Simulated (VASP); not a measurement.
The system is TeI2.

```
Te I
1.0
     8.86229    0.00000    0.00000
     0.00000    8.86229    0.00000
     0.00000    0.00000    4.17631
Te I
2 4
Direct
  0.00000 0.00000 0.00000
  0.50000 0.50000 0.50000
  0.32771 0.32771 0.00000
  0.67229 0.67229 0.00000
  0.17229 0.82771 0.50000
  0.82771 0.17229 0.50000
```

Base run:

```yaml
Program: VASP 6.6.1
Functional: PBEsol
Potentials_or_basis: VASP PAW PBE potentials, release 64 (Te, I)
Cutoff: 500 eV
k_mesh: 2 × 2 × 5
Occupations: gaussian, width 0.1 eV
Spin: no spin polarisation
```

Its results: band gap on the k mesh 0.68 eV; pressure -0.9 GPa; largest force 0.173 eV/Å.

The run is repeated on the same cell with these changes: functional from PBEsol to BLYP. What comes out?

Band gap on the k mesh 0.74 eV; pressure 1.6 GPa; largest force 0.355 eV/Å.

BLYP binds less tightly than PBEsol, so the same cell stands under more pressure.

Caveats: the PAW data sets were made with another functional, which shifts forces and pressure a little; spin-orbit coupling is left out, which moves the levels of the heavy elements.

A k mesh can miss the band edges.

Wall times with 6 atoms in the input: PBEsol single point, 1.9 min; BLYP single point, 3.1 min. They ran on one MPI rank of Intel Xeon 8481C. Launch command: `mpirun -np 1 vasp_std > vasp.out`. Each time covers all that its run computed. The hosts were shared, so the times are rough.
